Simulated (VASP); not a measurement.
# Si4N (Immm) in VASP: single point with PBE

Aim: the single point of Si4N with PBE.

Program: VASP 6.6.1. These are calculated values, not measurements. Logs are shortened: lines on timing, memory, paths and dates and some standing lists are left out, and cuts for length are marked.

### 1 The cell of the first run

The structure is orthorhombic, space group Immm (No. 71). The conventional cell has a = 4.202 Å, b = 4.720 Å, c = 8.259 Å, α = 90.00°, β = 90.00°, γ = 90.00°. Within 2.8 Å of Si (site symmetry mmm) lie 2 N at 2.10 Å and 6 Si at 2.36 to 2.74 Å. Within 2.4 Å of Si (site symmetry mm2) lie 1 N at 1.76 Å and 1 Si at 2.37 Å. Si (site symmetry mmm) has 4 Si at 2.36 to 2.37 Å and 4 N at 3.16 Å within 3.2 Å. Within 2.3 Å of N (site symmetry mmm) lie 4 Si at 1.76 to 2.10 Å.

The cell was generated, and may not be a known phase.

### 2 Single point, PBE

Input file INCAR:

```
SYSTEM = Si4N
  PREC = Accurate
  ENCUT = 600
  EDIFF = 1E-6
  ISMEAR = 0
  SIGMA = 0.2
  LREAL = .FALSE.
  LASPH = .TRUE.
  NELM = 120
  ALGO = Normal
  ISIF = 2
  LWAVE = .FALSE.
  LCHARG = .FALSE.
  GGA = PE
  NBANDS = 18
  GGA_COMPAT = .FALSE.
```

Input file KPOINTS:

```
Automatic mesh
0
G
  5 5 5
  0 0 0
```

Input file POSCAR:

```
Si4N
1.0
   -2.3600628462      2.1009365210      4.1295565995
    2.3600628462     -2.1009365210      4.1295565995
    2.3600628462      2.1009365210     -4.1295565995
Si N
4 1
Direct
    0.5000000000      0.5000000000      0.0000000000
    0.2129856268      0.7129856268      0.5000000000
    0.7870143732      0.2870143732      0.5000000000
    0.5000000000      0.0000000000      0.5000000000
    0.0000000000      0.5000000000      0.5000000000
```

Potentials or basis: VASP PAW PBE potentials, release 64 (Si, N).

On the command line:

```console
$ cat potpaw_PBE.64/Si/POTCAR potpaw_PBE.64/N/POTCAR > POTCAR
$ mpirun -np 1 vasp_std > vasp.out
```

OUTCAR:

```text
SYSTEM = Si4N
   PREC = Accurate
   ENCUT = 600
   EDIFF = 1E-6
   ISMEAR = 0
   LREAL = .FALSE.
   LASPH = .TRUE.
   NELM = 120
   ISIF = 2
   GGA = PE

 ion  position               nearest neighbor table
   1  0.500  0.500  0.000-   5 2.10   5 2.10   4 2.36   4 2.36   2 2.74   2 2.74   3 2.74   3 2.74

   2  0.213  0.713  0.500-   5 1.76   4 2.37   1 2.74   1 2.74
   3  0.787  0.287  0.500-   5 1.76   4 2.37   1 2.74   1 2.74
   4  0.500  0.000  0.500-   1 2.36   1 2.36   3 2.37   2 2.37
   5  0.000  0.500  0.500-   2 1.76   3 1.76   1 2.10   1 2.10

  LATTYP: Found a body centered orthorhombic cell.
 ALAT       =     4.2018730420
 B/A-ratio  =     1.1233384839
 C/A-ratio  =     1.9655789493

  Lattice vectors:

 A1 = (   2.3600628462,  -2.1009365210,  -4.1295565995)
 A2 = (  -2.3600628462,   2.1009365210,  -4.1295565995)
 A3 = (   2.3600628462,   2.1009365210,   4.1295565995)

Analysis of symmetry for initial positions (statically):
=====================================================================
 Subroutine PRICEL returns:
 Original cell was already a primitive cell.

 Routine SETGRP: Setting up the symmetry group for a
 body centered orthorhombic supercell.

 Subroutine GETGRP returns: Found  8 space group operations
 (whereof  8 operations were pure point group operations)
 out of a pool of  8 trial point group operations.

The static configuration has the point symmetry D_2h.

Analysis of symmetry for dynamics (positions and initial velocities):
=====================================================================
 Subroutine PRICEL returns:
 Original cell was already a primitive cell.

 Routine SETGRP: Setting up the symmetry group for a
 body centered orthorhombic supercell.

 Subroutine GETGRP returns: Found  8 space group operations
 (whereof  8 operations were pure point group operations)
 out of a pool of  8 trial point group operations.

The dynamic configuration has the point symmetry D_2h.

 Subroutine INISYM returns: Found  8 space group operations
 (whereof  8 operations are pure point group operations),
 and found     1 'primitive' translations

----------------------------------------------------------------------------------------

                                     Primitive cell

  volume of cell :      81.9030

  direct lattice vectors                    reciprocal lattice vectors
    -2.360062846  2.100936521  4.129556599     0.000000000  0.237989104  0.121078374
     2.360062846 -2.100936521  4.129556599     0.211858765  0.000000000  0.121078374
     2.360062846  2.100936521 -4.129556599     0.211858765  0.237989104  0.000000000

  length of vectors
     5.199718128  5.199718128  5.199718128     0.267018326  0.244016616  0.318626662

  position of ions in fractional coordinates (direct lattice)
     0.500000000  0.500000000  0.000000000
     0.212985627  0.712985627  0.500000000
     0.787014373  0.287014373  0.500000000
     0.500000000  0.000000000  0.500000000
     0.000000000  0.500000000  0.500000000

  ion indices of the primitive-cell ions
   primitive index   ion index
                 1           1
                 2           2
                 3           3
                 4           4
                 5           5

----------------------------------------------------------------------------------------

 KPOINTS: Automatic mesh

Automatic generation of k-mesh.
 Grid dimensions read from file:
 generate k-points for:    5    5    5

 Generating k-lattice:

  Cartesian coordinates                     Fractional coordinates (reciprocal lattice)
     0.000000000  0.047597821  0.024215675     0.200000000 -0.000000000  0.000000000
     0.042371753  0.000000000  0.024215675     0.000000000  0.200000000  0.000000000
     0.042371753  0.047597821  0.000000000     0.000000000 -0.000000000  0.200000000

  Length of vectors
     0.053403665  0.048803323  0.063725332

  Shift w.r.t. Gamma in fractional coordinates (k-lattice)
     0.000000000  0.000000000  0.000000000

 Subroutine IBZKPT returns following result:
 ===========================================

 Found     27 irreducible k-points:

 Following reciprocal coordinates:
            Coordinates               Weight
  0.000000  0.000000  0.000000      1.000000
  0.200000  0.000000 -0.000000      4.000000
  0.400000  0.000000 -0.000000      4.000000
  0.000000  0.200000 -0.000000      4.000000
  0.200000  0.200000 -0.000000      8.000000
  0.400000  0.200000 -0.000000      8.000000
[... 16 lines left out ...]
 -0.400000 -0.200000  0.200000      4.000000
 -0.200000 -0.200000  0.200000      2.000000
 [... further k-points ...]
   k-points           NKPTS =     27   k-points in BZ     NKDIM =     27   number of bands    NBANDS=     18
   number of dos      NEDOS =    301   number of ions     NIONS =      5
   total plane-waves  NPLWV =  74088
   dimension x,y,z NGX =    42 NGY =   42 NGZ =   42
   dimension x,y,z NGXF=    84 NGYF=   84 NGZF=   84
   ions per type =               4   1
   NGX,Y,Z   is equivalent  to a cutoff of  13.43, 13.43, 13.43 a.u.
   NGXF,Y,Z  is equivalent  to a cutoff of  26.86, 26.86, 26.86 a.u.
 SYSTEM =  Si4N
   PREC   = accura    normal or accurate (medium, high low for compatibility)
   ISTART =      0    job   : 0-new  1-cont  2-samecut
   ICHARG =      2    charge: 1-file 2-atom 10-const
   ISPIN  =      1    spin polarized calculation?
   LNONCOLLINEAR =      F non collinear calculations
   LSORBIT =      F    spin-orbit coupling
   LASPH  =      T    aspherical Exc in radial PAW
   ENCUT  =  600.0 eV  44.10 Ry    6.64 a.u.  10.39 10.39 10.39*2*pi/ulx,y,z
   NELM   =    120;   NELMIN=  2; NELMDL= -5     # of ELM steps
   EDIFF  = 0.1E-05   stopping-criterion for ELM
   LREAL  =      F    real-space projection
   EDIFFG = 0.1E-04   stopping-criterion for IOM
   NSW    =      0    number of steps for IOM
   IBRION =     -1    ionic relax: 0-MD 1-quasi-New 2-CG
   NFREE  =      0    steps in history (QN), initial steepest desc. (CG)
   ISIF   =      2    stress and relaxation
   ISYM   =      2    0-nonsym 1-usesym 2-fastsym
   POTIM  = 0.5000    time-step for ionic-motion
   TEBEG  =    0.0;   TEEND  =   0.0 temperature during run
   PSTRESS=    0.0 pullay stress
   NELECT =      21.0000    total number of electrons
   NUPDOWN=      -1.0000    fix difference up-down
   EMIN   =  10.00;   EMAX   =-10.00  energy-range for DOS
   EFERMI =   0.00;   METHOD = LEGACY
   ISMEAR =     0;   SIGMA  =   0.20  broadening in eV -4-tet -1-fermi 0-gaus
   EFERMI_NEDOS =   21; number of points for ismear=-14 and -15
   IALGO  =     38    algorithm
   IMIX   =      4    mixing-type and parameters
     AMIX     =   0.40;   BMIX     =  1.00
     AMIX_MAG =   1.60;   BMIX_MAG =  1.00
  volume/ion in A,a.u.               =      16.38       110.54
  Fermi-wavevector in a.u.,A,eV,Ry     =   1.040035  1.965381 14.717052  1.081673
  Thomas-Fermi vector in A             =   2.174592
   LORBIT       =      0    0 simple, 1 ext, 2 COOP (PROOUT), +10 PAW based schemes
   GGA     = PE    functional components
   LHFCALC =     F    Hartree Fock is set to
   AEXX    =    0.0000 exact exchange contribution
   IVDW    =     0    specifies the selected vdW correction
   LEPSILON=     F    determine dielectric tensor
   LRPA    =     F    only Hartree local field effects (RPA)
 non-spin polarized calculation
 Gauss-broadening in eV      SIGMA  =   0.20
  energy-cutoff  :      600.00
  volume of cell :       81.90
 maximum number of plane-waves:      2761
 NGX is ok and might be reduce to    42

 number of electron      20.9999999 magnetization

 Free energy of the ion-electron system (eV)
  ---------------------------------------------------
  ext. energy  EPLUGINS =         0.00000000
  ---------------------------------------------------
  free energy    TOTEN  =       -26.06382376 eV

  energy without entropy =      -26.02387525  energy(sigma->0) =      -26.04384950

 E-fermi :   6.7935     XC(G=0): -10.0670

 val. band max:        6.7761100342   @ k =   0.4000  -0.4000   0.4000
 cond. band min:       6.8263150151   @ k =   0.2000   0.4000   0.0000
 fundamental gap:      0.0502049809
 Fermi energy:         6.7935009028

 k-point     1 :       0.0000    0.0000    0.0000
  band No.  band energies     occupation
      1     -10.5324      2.00000
      2      -3.5641      2.00000
      3      -2.4358      2.00000
      4      -0.2754      2.00000
      5       1.1643      2.00000
      6       1.7229      2.00000
[... 10 lines left out ...]
     17      11.7827      0.00000
     18      12.5028      0.00000

 k-point     2 :       0.2000    0.0000   -0.0000
  band No.  band energies     occupation
      1     -10.4064      2.00000
      2      -4.0217      2.00000
      3      -2.3877      2.00000
      4      -0.4792      2.00000
      5       0.8705      2.00000
      6       1.3202      2.00000
[... 10 lines left out ...]
     17      12.9554      0.00000
     18      12.9810      0.00000

 k-point     3 :       0.4000    0.0000   -0.0000
  band No.  band energies     occupation
      1     -10.1785      2.00000
      2      -4.6562      2.00000
      3      -2.5360      2.00000
      4      -0.5293      2.00000
      5       0.4352      2.00000
      6       1.8744      2.00000
[... 10 lines left out ...]
     17      12.5044      0.00000
     18      13.6301      0.00000

 k-point     4 :       0.0000    0.2000   -0.0000
  band No.  band energies     occupation
      1     -10.4826      2.00000
      2      -3.6846      2.00000
      3      -2.3565      2.00000
      4      -0.2875      2.00000
      5       0.3835      2.00000
      6       0.8804      2.00000
[... 375 lines left out ...]
      4       0.0104      2.00000
      5       0.5467      2.00000
      6       1.4974      2.00000
[... 10 lines left out ...]
     17      12.1279      0.00000
     18      12.4099      0.00000

 k-point    23 :      -0.4000   -0.2000    0.2000
  band No.  band energies     occupation
      1     -10.3221      2.00000
      2      -4.1985      2.00000
      3      -2.8060      2.00000
      4      -0.0775      2.00000
      5       0.1946      2.00000
      6       0.8496      2.00000
[... 10 lines left out ...]
     17      12.7275      0.00000
     18      13.2722      0.00000

 k-point    24 :      -0.2000   -0.2000    0.2000
  band No.  band energies     occupation
      1     -10.4721      2.00000
      2      -3.9532      2.00000
      3      -2.0952      2.00000
      4      -0.3794      2.00000
      5       0.2459      2.00000
      6       0.8147      2.00000
[... 10 lines left out ...]
     17      11.6688      0.00000
     18      12.6610      0.00000

 [... further k-points ...]

------------------------ aborting loop because EDIFF is reached ----------------------------------------

  FORCE on cell =-STRESS in cart. coord.  units (eV):
  Direction    XX          YY          ZZ          XY          YZ          ZX
  --------------------------------------------------------------------------------------
  -------------------------------------------------------------------------------------
  Total       -0.0012250     -0.0291127     -0.0578774      0.0000000      0.0000000      0.0000000
  in kB       -0.0239633     -0.5694984     -1.1321904      0.0000000      0.0000000      0.0000000
  external PRESSURE =      -0.5752174 kB  Pullay stress =       0.0000000 kB

 VOLUME and BASIS-vectors are now :
 -----------------------------------------------------------------------------
  energy-cutoff  :      600.00
  volume of cell :       81.90
      direct lattice vectors                 reciprocal lattice vectors
    -2.360062846  2.100936521  4.129556599     0.000000000  0.237989104  0.121078374
     2.360062846 -2.100936521  4.129556599     0.211858765  0.000000000  0.121078374
     2.360062846  2.100936521 -4.129556599     0.211858765  0.237989104  0.000000000

 POSITION                                       TOTAL-FORCE (eV/Angst)
 -----------------------------------------------------------------------------------
      0.00000      0.00000      4.12956        -0.000000     -0.000000     -0.000000
      2.36006      0.00000      1.75907         0.000000      0.000000     -0.037417
      0.00000      2.10094      2.37048        -0.000000     -0.000000      0.037417
      0.00000      2.10094      0.00000        -0.000000     -0.000000     -0.000000
      2.36006      0.00000      0.00000        -0.000000     -0.000000     -0.000000
 -----------------------------------------------------------------------------------
    total drift:                               -0.000000     -0.000000     -0.000000

  FREE ENERGIE OF THE ION-ELECTRON SYSTEM (eV)
  ---------------------------------------------------
  free  energy   TOTEN  =       -26.0638237618 eV

  energy  without entropy=      -26.0238752454  energy(sigma->0) =      -26.04384950
```

Run time: 55 s. Hardware: 1 thread of Intel Xeon 8481C, shared host; peak memory 0.26 GiB.

What came out:

| Quantity | Value |
| --- | --- |
| Free energy | -26.0638 eV |
| Pressure | -0.1 GPa |
| Largest force | 0.037 eV/Å |
| Band gap on the k mesh | zero (an odd number of electrons rules out a gap without spin polarisation) |

Forces in eV/Å, atoms in the order of the input:
```
Si   0.000  0.000  0.000
Si   0.000  0.000 -0.037
Si   0.000  0.000  0.037
Si   0.000  0.000  0.000
N    0.000  0.000  0.000
```

Caveat: an odd number of electrons without spin polarisation forces a metal; a magnetic or distorted state may lie lower.

The gap in the log of VASP goes by the Fermi energy; the results here count the filled bands.